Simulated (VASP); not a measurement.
# Zr (Fd-3m) in VASP: a series of runs

The runs below take Zr through electric field gradients, with PBE.

Program: VASP 6.6.1. These are calculated values, not measurements. Logs are shortened: lines on timing, memory, paths and dates and some standing lists are left out, and cuts for length are marked.

## 1. The cell of the first run

The structure is cubic, space group Fd-3m (No. 227). The conventional cell has a = 6.192 Å, b = 6.192 Å, c = 6.192 Å, α = 90.00°, β = 90.00°, γ = 90.00°. Zr (site symmetry -43m) has 4 Zr at 2.68 Å within 3.5 Å.

## 2. Electric field gradients, PBE (volume scaled by 0.96)

Input file INCAR:

```
PREC = Accurate
ENCUT = 400
EDIFF = 1E-8
ISMEAR = -1
SIGMA = 0.05
LREAL = F
LASPH = T
NELM = 120
ALGO = Normal
ISIF = 2
LWAVE = F
LCHARG = F
GGA = PE
LEFG = T
NBANDS = 19
GGA_COMPAT = F
```

Input file KPOINTS:

```
regular mesh
0
Gamma
  10 10 10
```

Input file POSCAR:

```
Zr
1.0
    0.0000000000      3.0962301534      3.0962301534
    3.0962301534      0.0000000000      3.0962301534
    3.0962301534      3.0962301534      0.0000000000
Zr
2
Direct
    0.0000000000      0.0000000000      0.0000000000
    0.2500000000      0.2500000000      0.2500000000
```

Potentials or basis: VASP PAW PBE potentials, release 64 (Zr_sv).

Launch:

```
> cat potpaw_PBE.64/Zr_sv/POTCAR > POTCAR
> mpirun -np 1 vasp_std > vasp.out
```

OUTCAR:

```text
PREC = Accurate
   ENCUT = 400
   EDIFF = 1E-8
   ISMEAR = -1
   LREAL = F
   LASPH = T
   NELM = 120
   ISIF = 2
   GGA = PE

 ion  position               nearest neighbor table
   1  0.000  0.000  0.000-   2 2.68   2 2.68   2 2.68   2 2.68
   2  0.250  0.250  0.250-   1 2.68   1 2.68   1 2.68   1 2.68

  LATTYP: Found a face centered cubic cell.
 ALAT       =     6.1924603068

  Lattice vectors:

 A1 = (   0.0000000000,   3.0962301534,   3.0962301534)
 A2 = (   3.0962301534,   0.0000000000,   3.0962301534)
 A3 = (   3.0962301534,   3.0962301534,   0.0000000000)

Analysis of symmetry for initial positions (statically):
=====================================================================
 Subroutine PRICEL returns:
 Original cell was already a primitive cell.

 Routine SETGRP: Setting up the symmetry group for a
 face centered cubic supercell.

 Subroutine GETGRP returns: Found 48 space group operations
 (whereof 24 operations were pure point group operations)
 out of a pool of 48 trial point group operations.

The static configuration has the point symmetry T_d .
 The point group associated with its full space group is O_h .

Analysis of symmetry for dynamics (positions and initial velocities):
=====================================================================
 Subroutine PRICEL returns:
 Original cell was already a primitive cell.

 Routine SETGRP: Setting up the symmetry group for a
 face centered cubic supercell.

 Subroutine GETGRP returns: Found 48 space group operations
 (whereof 24 operations were pure point group operations)
 out of a pool of 48 trial point group operations.

The dynamic configuration has the point symmetry T_d .
 The point group associated with its full space group is O_h .

 Subroutine INISYM returns: Found 48 space group operations
 (whereof 24 operations are pure point group operations),
 and found     1 'primitive' translations

----------------------------------------------------------------------------------------

                                     Primitive cell

  volume of cell :      59.3649

  direct lattice vectors                    reciprocal lattice vectors
     0.000000000  3.096230153  3.096230153    -0.161486703  0.161486703  0.161486703
     3.096230153  0.000000000  3.096230153     0.161486703 -0.161486703  0.161486703
     3.096230153  3.096230153  0.000000000     0.161486703  0.161486703 -0.161486703

  length of vectors
     4.378730675  4.378730675  4.378730675     0.279703175  0.279703175  0.279703175

  position of ions in fractional coordinates (direct lattice)
     0.000000000  0.000000000  0.000000000
     0.250000000  0.250000000  0.250000000

  ion indices of the primitive-cell ions
   primitive index   ion index
                 1           1
                 2           2

----------------------------------------------------------------------------------------

 KPOINTS: regular mesh

Automatic generation of k-mesh.
 Grid dimensions read from file:
 generate k-points for:   10   10   10

 Generating k-lattice:

  Cartesian coordinates                     Fractional coordinates (reciprocal lattice)
    -0.016148670  0.016148670  0.016148670     0.100000000  0.000000000  0.000000000
     0.016148670 -0.016148670  0.016148670     0.000000000  0.100000000  0.000000000
     0.016148670  0.016148670 -0.016148670     0.000000000  0.000000000  0.100000000

  Length of vectors
     0.027970317  0.027970317  0.027970317

  Shift w.r.t. Gamma in fractional coordinates (k-lattice)
     0.000000000  0.000000000  0.000000000

 Subroutine IBZKPT returns following result:
 ===========================================

 Found     47 irreducible k-points:

 Following reciprocal coordinates:
            Coordinates               Weight
  0.000000  0.000000  0.000000      1.000000
  0.100000  0.000000  0.000000      8.000000
  0.200000  0.000000  0.000000      8.000000
  0.300000  0.000000  0.000000      8.000000
  0.400000  0.000000  0.000000      8.000000
  0.500000  0.000000  0.000000      4.000000
[... 16 lines left out ...]
  0.300000  0.300000  0.000000      6.000000
  0.400000  0.300000  0.000000     24.000000
 [... further k-points ...]
   k-points           NKPTS =     47   k-points in BZ     NKDIM =     47   number of bands    NBANDS=     19
   number of dos      NEDOS =    301   number of ions     NIONS =      2
   total plane-waves  NPLWV =  27000
   dimension x,y,z NGX =    30 NGY =   30 NGZ =   30
   dimension x,y,z NGXF=    60 NGYF=   60 NGZF=   60
   ions per type =               2
   NGX,Y,Z   is equivalent  to a cutoff of  11.39, 11.39, 11.39 a.u.
   NGXF,Y,Z  is equivalent  to a cutoff of  22.78, 22.78, 22.78 a.u.
 SYSTEM =  unknown system
   PREC   = accura    normal or accurate (medium, high low for compatibility)
   ISTART =      0    job   : 0-new  1-cont  2-samecut
   ICHARG =      2    charge: 1-file 2-atom 10-const
   ISPIN  =      1    spin polarized calculation?
   LNONCOLLINEAR =      F non collinear calculations
   LSORBIT =      F    spin-orbit coupling
   LASPH  =      T    aspherical Exc in radial PAW
   ENCUT  =  400.0 eV  29.40 Ry    5.42 a.u.   7.14  7.14  7.14*2*pi/ulx,y,z
   NELM   =    120;   NELMIN=  2; NELMDL= -5     # of ELM steps
   EDIFF  = 0.1E-07   stopping-criterion for ELM
   LREAL  =      F    real-space projection
   EDIFFG = 0.1E-06   stopping-criterion for IOM
   NSW    =      0    number of steps for IOM
   IBRION =     -1    ionic relax: 0-MD 1-quasi-New 2-CG
   NFREE  =      0    steps in history (QN), initial steepest desc. (CG)
   ISIF   =      2    stress and relaxation
   ISYM   =      2    0-nonsym 1-usesym 2-fastsym
   POTIM  = 0.5000    time-step for ionic-motion
   TEBEG  =    0.0;   TEEND  =   0.0 temperature during run
   PSTRESS=    0.0 pullay stress
   NELECT =      24.0000    total number of electrons
   NUPDOWN=      -1.0000    fix difference up-down
   EMIN   =  10.00;   EMAX   =-10.00  energy-range for DOS
   EFERMI =   0.00;   METHOD = LEGACY
   ISMEAR =    -1;   SIGMA  =   0.05  broadening in eV -4-tet -1-fermi 0-gaus
   EFERMI_NEDOS =   21; number of points for ismear=-14 and -15
   IALGO  =     38    algorithm
   IMIX   =      4    mixing-type and parameters
     AMIX     =   0.40;   BMIX     =  1.00
     AMIX_MAG =   1.60;   BMIX_MAG =  1.00
  volume/ion in A,a.u.               =      29.68       200.31
  Fermi-wavevector in a.u.,A,eV,Ry     =   1.210511  2.287534 19.937113  1.465336
  Thomas-Fermi vector in A             =   2.346055
   LORBIT       =      0    0 simple, 1 ext, 2 COOP (PROOUT), +10 PAW based schemes
   GGA     = PE    functional components
   LHFCALC =     F    Hartree Fock is set to
   AEXX    =    0.0000 exact exchange contribution
   IVDW    =     0    specifies the selected vdW correction
   LEPSILON=     F    determine dielectric tensor
   LRPA    =     F    only Hartree local field effects (RPA)
 non-spin polarized calculation
  energy-cutoff  :      400.00
  volume of cell :       59.36
 maximum number of plane-waves:      1091
 NGX is ok and might be reduce to    30
   NGX = 15   NGY = 15   NGZ = 15

 number of electron      24.0000000 magnetization

 Free energy of the ion-electron system (eV)
  ---------------------------------------------------
  ext. energy  EPLUGINS =         0.00000000
  ---------------------------------------------------
  free energy    TOTEN  =       -12.23435887 eV

  energy without entropy =      -12.19501018  energy(sigma->0) =      -12.21468453

 E-fermi :   5.9392     XC(G=0):  -9.7025

 val. band max:        5.9360796994   @ k =  -0.4000   0.4000   0.0000
 cond. band min:       5.9443832451   @ k =  -0.3000   0.5000   0.2000
 fundamental gap:      0.0083035457
 Fermi energy:         5.9392006260

 k-point     1 :       0.0000    0.0000    0.0000
  band No.  band energies     occupation
      1     -42.9635      2.00000
      2     -42.3146      2.00000
      3     -21.3287      2.00000
      4     -21.3287      2.00000
      5     -21.3287      2.00000
      6     -20.2454      2.00000
[... 11 lines left out ...]
     18      11.6187      0.00000
     19      11.6187      0.00000

 k-point     2 :       0.1000    0.0000    0.0000
  band No.  band energies     occupation
      1     -42.9521      2.00000
      2     -42.3269      2.00000
      3     -21.3425      2.00000
      4     -21.3425      2.00000
      5     -21.3284      2.00000
      6     -20.2456      2.00000
[... 11 lines left out ...]
     18      11.5821      0.00000
     19      11.5821      0.00000

 k-point     3 :       0.2000    0.0000    0.0000
  band No.  band energies     occupation
      1     -42.9199      2.00000
      2     -42.3615      2.00000
      3     -21.3771      2.00000
      4     -21.3771      2.00000
      5     -21.3292      2.00000
      6     -20.2451      2.00000
[... 11 lines left out ...]
     18      11.4617      0.00000
     19      11.4617      0.00000

 k-point     4 :       0.3000    0.0000    0.0000
  band No.  band energies     occupation
      1     -42.8736      2.00000
      2     -42.4109      2.00000
      3     -21.4170      2.00000
      4     -21.4170      2.00000
      5     -21.3318      2.00000
      6     -20.2422      2.00000
[... 11 lines left out ...]
     18      11.2285      0.00000
     19      11.2285      0.00000

 k-point     5 :       0.4000    0.0000    0.0000
  band No.  band energies     occupation
      1     -42.8272      2.00000
      2     -42.4596      2.00000
      3     -21.4472      2.00000
      4     -21.4472      2.00000
      5     -21.3351      2.00000
      6     -20.2383      2.00000
[... 11 lines left out ...]
     18      10.8862      0.00000
     19      10.8862      0.00000
[... 334 lines left out ...]
      2     -42.4818      2.00000
      3     -21.5630      2.00000
      4     -21.4587      2.00000
      5     -21.1739      2.00000
      6     -20.3942      2.00000
[... 11 lines left out ...]
     18       9.6340      0.00000
     19      11.6618      0.00000

 k-point    22 :      -0.2000    0.2000    0.0000
  band No.  band energies     occupation
      1     -42.8549      2.00000
      2     -42.4305      2.00000
      3     -21.5141      2.00000
      4     -21.4185      2.00000
      5     -21.2317      2.00000
      6     -20.3389      2.00000
[... 11 lines left out ...]
     18      10.2566      0.00000
     19      11.8023      0.00000

 k-point    23 :       0.3000    0.3000    0.0000
  band No.  band energies     occupation
      1     -42.8338      2.00000
      2     -42.4527      2.00000
      3     -21.5112      2.00000
      4     -21.5112      2.00000
      5     -21.1085      2.00000
      6     -20.4794      2.00000
[... 11 lines left out ...]
     18       9.7354      0.00000
     19      11.7591      0.00000

 k-point    24 :       0.4000    0.3000    0.0000
  band No.  band energies     occupation
      1     -42.7879      2.00000
      2     -42.5005      2.00000
      3     -21.5506      2.00000
      4     -21.5394      2.00000
      5     -21.0434      2.00000
      6     -20.5435      2.00000
[... 11 lines left out ...]
     18       9.5392      0.00000
     19      11.6135      0.00000

 [... further k-points ...]

------------------------ aborting loop because EDIFF is reached ----------------------------------------

  FORCE on cell =-STRESS in cart. coord.  units (eV):
  Direction    XX          YY          ZZ          XY          YZ          ZX
  --------------------------------------------------------------------------------------
  -------------------------------------------------------------------------------------
  Total        0.5780337      0.5780337      0.5780337      0.0000000      0.0000000      0.0000000
  in kB       15.6003402     15.6003402     15.6003402      0.0000000      0.0000000      0.0000000
  external PRESSURE =      15.6003402 kB  Pullay stress =       0.0000000 kB

 VOLUME and BASIS-vectors are now :
 -----------------------------------------------------------------------------
  energy-cutoff  :      400.00
  volume of cell :       59.36
      direct lattice vectors                 reciprocal lattice vectors
     0.000000000  3.096230153  3.096230153    -0.161486703  0.161486703  0.161486703
     3.096230153  0.000000000  3.096230153     0.161486703 -0.161486703  0.161486703
     3.096230153  3.096230153  0.000000000     0.161486703  0.161486703 -0.161486703

 POSITION                                       TOTAL-FORCE (eV/Angst)
 -----------------------------------------------------------------------------------
      0.00000      0.00000      0.00000        -0.000000     -0.000000     -0.000000
      1.54812      1.54812      1.54812         0.000000      0.000000      0.000000
 -----------------------------------------------------------------------------------
    total drift:                                0.000000      0.000000      0.000000

  FREE ENERGIE OF THE ION-ELECTRON SYSTEM (eV)
  ---------------------------------------------------
  free  energy   TOTEN  =       -12.2343588749 eV

  energy  without entropy=      -12.1950101812  energy(sigma->0) =      -12.21468453

 Electric field gradients (V/A^2)
---------------------------------------------------------------------
 ion       V_xx      V_yy      V_zz      V_xy      V_xz      V_yz
---------------------------------------------------------------------
   1       0.000     0.000     0.000     0.000     0.000     0.000
   2      -0.000     0.000     0.000     0.000     0.000     0.000
---------------------------------------------------------------------

 Electric field gradients after diagonalization (V/A^2)
 (convention: |V_zz| > |V_xx| > |V_yy|)
----------------------------------------------------------------------
 ion       V_xx      V_yy      V_zz     asymmetry (V_yy - V_xx)/ V_zz
----------------------------------------------------------------------
   1      -0.000    -0.000     0.000       0.000
   2      -0.000    -0.000     0.000       0.000
----------------------------------------------------------------------

           NMR quadrupolar parameters

 Cq : quadrupolar parameter    Cq=e*Q*V_zz/h
 eta: asymmetry parameters     (V_yy - V_xx)/ V_zz
 Q  : nuclear electric quadrupole moment in mb (millibarn)
----------------------------------------------------------------------
 ion       Cq(MHz)       eta       Q (mb)
----------------------------------------------------------------------
   1       0.000       0.000       1.000
   2       0.000       0.000       1.000
----------------------------------------------------------------------
```

It took 1.7 min on 1 thread of Intel Xeon 8259CL, shared host; peak memory 0.18 GiB.

Results:

| Property | Result |
| --- | --- |
| Free energy | -12.2344 eV |
| Pressure | 1.6 GPa |
| Band gap on the k mesh | zero (band 12 reaches 6.01 eV, above the bottom of band 13 at 5.77 eV) |

Caveat: without QUAD_EFG the Cq values of the log hold for a quadrupole moment of 1 mb, not for the nuclei.

(Continued in part 2 of 3.)
